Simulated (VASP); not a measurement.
# RaS (P6_3/mmc) in VASP: relaxation of shape and atoms at fixed volume with PBEsol

Aim: the relaxation of shape and atoms at fixed volume of RaS with PBEsol.

Everything below comes from runs of VASP 6.6.1. Logs are shortened: lines on timing, memory, paths and dates and some standing lists are left out, and cuts for length are marked.

## Step 1: The cell of the first run

Symmetry: P6_3/mmc, No. 194, hexagonal system. The conventional cell has a = 5.179 Å, b = 5.179 Å, c = 15.135 Å, α = 90.00°, β = 90.00°, γ = 120.00°. Ra (site symmetry -6m2) has 3 S at 2.99 Å within 3.9 Å. S (site symmetry -6m2) has 3 Ra at 2.99 Å within 3.9 Å.

## Step 2: Relaxation of shape and atoms at fixed volume, PBEsol (87.88 Å³/atom)

The input, INCAR:

```
PREC = Accurate
ENCUT = 600
EDIFF = 1E-6
ISMEAR = 0
SIGMA = 0.05
LREAL = False
LASPH = True
NELM = 100
ALGO = Fast
ISIF = 4
LWAVE = False
LCHARG = False
GGA = PS
IBRION = 2
NSW = 60
EDIFFG = -0.01
```

The input, KPOINTS:

```
regular mesh
0
Gamma
  6 6 2
```

The input, POSCAR:

```
RaS
1.0
    5.1787113196      0.0000000000      0.0000000000
   -2.5893556598      4.4848955616      0.0000000000
    0.0000000000      0.0000000000     15.1349778230
Ra S
2 2
Direct
    0.3333333333      0.6666666667      0.2500000000
    0.6666666667      0.3333333333      0.7500000000
    0.3333333333      0.6666666667      0.7500000000
    0.6666666667      0.3333333333      0.2500000000
```

Potentials or basis: VASP PAW PBE potentials, release 64 (Ra_sv, S).

On the command line:

```bash
cat potpaw_PBE.64/Ra_sv/POTCAR potpaw_PBE.64/S/POTCAR > POTCAR
mpirun -np 1 vasp_std > vasp.out
```

OUTCAR:

```text
PREC = Accurate
   ENCUT = 600
   EDIFF = 1E-6
   ISMEAR = 0
   LREAL = False
   LASPH = True
   NELM = 100
   ISIF = 4
   GGA = PS
   IBRION = 2
   NSW = 60
   EDIFFG = -0.01

 ion  position               nearest neighbor table
   1  0.333  0.667  0.250-   4 2.99   4 2.99   4 2.99
   2  0.667  0.333  0.750-   3 2.99   3 2.99   3 2.99
   3  0.333  0.667  0.750-   2 2.99   2 2.99   2 2.99
   4  0.667  0.333  0.250-   1 2.99   1 2.99   1 2.99

  LATTYP: Found a hexagonal cell.
 ALAT       =     5.1787113196
 C/A-ratio  =     2.9225374594

  Lattice vectors:

 A1 = (   5.1787113196,   0.0000000000,   0.0000000000)
 A2 = (  -2.5893556598,   4.4848955616,   0.0000000000)
 A3 = (   0.0000000000,   0.0000000000,  15.1349778230)

Analysis of symmetry for initial positions (statically):
=====================================================================
 Subroutine PRICEL returns:
 Original cell was already a primitive cell.

 Routine SETGRP: Setting up the symmetry group for a
 hexagonal supercell.

 Subroutine GETGRP returns: Found 24 space group operations
 (whereof 12 operations were pure point group operations)
 out of a pool of 24 trial point group operations.

The static configuration has the point symmetry D_3d.
 The point group associated with its full space group is D_6h.

Analysis of symmetry for dynamics (positions and initial velocities):
=====================================================================
 Subroutine PRICEL returns:
 Original cell was already a primitive cell.

 Routine SETGRP: Setting up the symmetry group for a
 hexagonal supercell.

 Subroutine GETGRP returns: Found 24 space group operations
 (whereof 12 operations were pure point group operations)
 out of a pool of 24 trial point group operations.

The dynamic configuration has the point symmetry D_3d.
 The point group associated with its full space group is D_6h.

 Subroutine INISYM returns: Found 24 space group operations
 (whereof 12 operations are pure point group operations),
 and found     1 'primitive' translations

----------------------------------------------------------------------------------------

                                     Primitive cell

  volume of cell :     351.5247

  direct lattice vectors                    reciprocal lattice vectors
     5.178711320  0.000000000  0.000000000     0.193098232  0.111485316  0.000000000
    -2.589355660  4.484895562  0.000000000     0.000000000  0.222970632  0.000000000
     0.000000000  0.000000000 15.134977823     0.000000000  0.000000000  0.066072115

[... 68 lines left out ...]
   ISTART =      0    job   : 0-new  1-cont  2-samecut
   ICHARG =      2    charge: 1-file 2-atom 10-const
   ISPIN  =      1    spin polarized calculation?
   LNONCOLLINEAR =      F non collinear calculations
   LSORBIT =      F    spin-orbit coupling
   LASPH  =      T    aspherical Exc in radial PAW
   ENCUT  =  600.0 eV  44.10 Ry    6.64 a.u.  10.34 10.34 30.23*2*pi/ulx,y,z
   NELM   =    100;   NELMIN=  2; NELMDL= -5     # of ELM steps
   EDIFF  = 0.1E-05   stopping-criterion for ELM
   LREAL  =      F    real-space projection
   EDIFFG = -.1E-01   stopping-criterion for IOM
   NSW    =     60    number of steps for IOM
   IBRION =      2    ionic relax: 0-MD 1-quasi-New 2-CG
   NFREE  =      1    steps in history (QN), initial steepest desc. (CG)
   ISIF   =      4    stress and relaxation
   ISYM   =      2    0-nonsym 1-usesym 2-fastsym
   POTIM  = 0.5000    time-step for ionic-motion
   TEBEG  =    0.0;   TEEND  =   0.0 temperature during run
   PSTRESS=    0.0 pullay stress
   NELECT =      32.0000    total number of electrons
   NUPDOWN=      -1.0000    fix difference up-down
   EMIN   =  10.00;   EMAX   =-10.00  energy-range for DOS
   EFERMI =   0.00;   METHOD = LEGACY
   ISMEAR =     0;   SIGMA  =   0.05  broadening in eV -4-tet -1-fermi 0-gaus
   EFERMI_NEDOS =   21; number of points for ismear=-14 and -15
   IALGO  =     68    algorithm
   IMIX   =      4    mixing-type and parameters
     AMIX     =   0.40;   BMIX     =  1.00
     AMIX_MAG =   1.60;   BMIX_MAG =  1.00
  volume/ion in A,a.u.               =      87.88       593.05
  Fermi-wavevector in a.u.,A,eV,Ry     =   0.736444  1.391677  7.379110  0.542349
  Thomas-Fermi vector in A             =   1.829884
   LORBIT       =      0    0 simple, 1 ext, 2 COOP (PROOUT), +10 PAW based schemes
   GGA     = PS    functional components
   LHFCALC =     F    Hartree Fock is set to
   AEXX    =    0.0000 exact exchange contribution
   IVDW    =     0    specifies the selected vdW correction
   LEPSILON=     F    determine dielectric tensor
   LRPA    =     F    only Hartree local field effects (RPA)
 conjugate gradient relaxation of ions
 non-spin polarized calculation
 RMM-DIIS sequential band-by-band and
 Gauss-broadening in eV      SIGMA  =   0.05
  energy-cutoff  :      600.00
  volume of cell :      351.52
 maximum number of plane-waves:     11772
 NGX is ok and might be reduce to    42
   NGX = 21   NGY = 21   NGZ = 61

--------------------------------------- Ionic step        1  -------------------------------------------

 number of electron      31.9999996 magnetization

 Free energy of the ion-electron system (eV)
  ---------------------------------------------------
  ext. energy  EPLUGINS =         0.00000000
  ---------------------------------------------------
  free energy    TOTEN  =       -17.15238963 eV

  energy without entropy =      -17.15238963  energy(sigma->0) =      -17.15238963

------------------------ aborting loop because EDIFF is reached ----------------------------------------

  FORCE on cell =-STRESS in cart. coord.  units (eV):
  Direction    XX          YY          ZZ          XY          YZ          ZX
  --------------------------------------------------------------------------------------
  -------------------------------------------------------------------------------------
  Total        0.9225153      0.9225153     -0.1169335     -0.0000000      0.0000000      0.0000000
  in kB        4.2046354      4.2046354     -0.5329591     -0.0000000      0.0000000      0.0000000
  external PRESSURE =       2.6254373 kB  Pullay stress =       0.0000000 kB
[... 63 lines left out ...]
--------------------------------------- Ionic step        3  -------------------------------------------

 number of electron      31.9999997 magnetization

 Free energy of the ion-electron system (eV)
  ---------------------------------------------------
  ext. energy  EPLUGINS =         0.00000000
  ---------------------------------------------------
  free energy    TOTEN  =       -17.15975974 eV

  energy without entropy =      -17.15975974  energy(sigma->0) =      -17.15975974

 E-fermi :  -0.9463     XC(G=0):  -4.6925

 val. band max:       -1.1733465485   @ k =   0.3333   0.3333   0.0000
 cond. band min:       0.5165670355   @ k =   0.0000   0.0000   0.0000
 fundamental gap:      1.6899135841
 Fermi energy:        -0.9462699631

 k-point     1 :       0.0000    0.0000    0.0000
  band No.  band energies     occupation
      1     -30.0709      2.00000
      2     -30.0708      2.00000
      3     -12.0527      2.00000
      4     -12.0519      2.00000
      5     -11.7862      2.00000
      6     -11.7862      2.00000
[... 342 lines left out ...]
  FREE ENERGIE OF THE ION-ELECTRON SYSTEM (eV)
  ---------------------------------------------------
  free  energy   TOTEN  =       -17.1597597413 eV

  energy  without entropy=      -17.1597597413  energy(sigma->0) =      -17.15975974

 reached required accuracy - stopping structural energy minimisation
```

CONTCAR:

```text
RaS
   1.00000000000000
     5.2190020270701254   -0.0000000000000000    0.0000000000000000
    -2.6095010135350627    4.5197883378036394   -0.0000000000000000
    -0.0000000000000000    0.0000000000000000   14.9021957178477695
  Ra              S
     2     2
Direct
     0.3333333332999970    0.6666666667000030    0.2500000000000000
     0.6666666667000030    0.3333333332999970    0.7500000000000000
     0.3333333332999970    0.6666666667000030    0.7500000000000000
     0.6666666667000030    0.3333333332999970    0.2500000000000000

  0.00000000E+00  0.00000000E+00  0.00000000E+00
  0.00000000E+00  0.00000000E+00  0.00000000E+00
  0.00000000E+00  0.00000000E+00  0.00000000E+00
  0.00000000E+00  0.00000000E+00  0.00000000E+00
```

It took 4.8 min on 1 thread of AMD EPYC 9R45 (Zen 5), shared host; peak memory 0.55 GiB.

What came out:

- Free energy: -17.1598 eV
- Energy gained by relaxing: 1.8 meV/atom
- Ionic steps: 3
- Pressure after relaxing: -0.1 GPa
- Band gap on the k mesh: 1.69 eV (least direct gap 2.13 eV)

The path:
```tsv
step	energy change (eV)	largest force (eV/Å)	pressure (GPa)	volume (Å³)
1	0.0000	0.0000	0.26	351.52
2	-0.0060	0.0000	0.08	351.52
3	-0.0074	0.0000	-0.08	351.52
```

Final structure:
```xyz
4
Lattice="5.2190 0.0000 0.0000 -2.6095 4.5198 0.0000 0.0000 0.0000 14.9022" Properties=species:S:1:pos:R:3 pbc="T T T"
Ra    0.0000    3.0132    3.7255
Ra    2.6095    1.5066   11.1766
S     0.0000    3.0132   11.1766
S     2.6095    1.5066    3.7255
```

Levels at points of the mesh, in eV from the valence-band top:
```
           k point  band 13  band 14  band 15  band 16  band 17  band 18  band 19  band 20
(0.00, 0.00, 0.00)    -1.04    -1.04    -0.49    -0.44     1.69     2.39     3.32     3.95
(0.50, 0.00, 0.00)    -0.71    -0.70    -0.25    -0.25     3.23     3.42     3.77     3.78
(0.00, 0.00, 0.50)    -1.04    -1.04    -0.47    -0.47     1.96     1.96     3.80     3.80
(0.50, 0.00, 0.50)    -0.71    -0.71    -0.25    -0.25     3.38     3.38     3.68     3.68
```

Caveat: the relaxation moved the vacuum too, so the length across it says nothing of the material; the PAW data sets were made with another functional, which shifts forces and pressure a little; spin-orbit coupling is left out, which moves the levels of the heavy elements. A k mesh can miss the band edges.
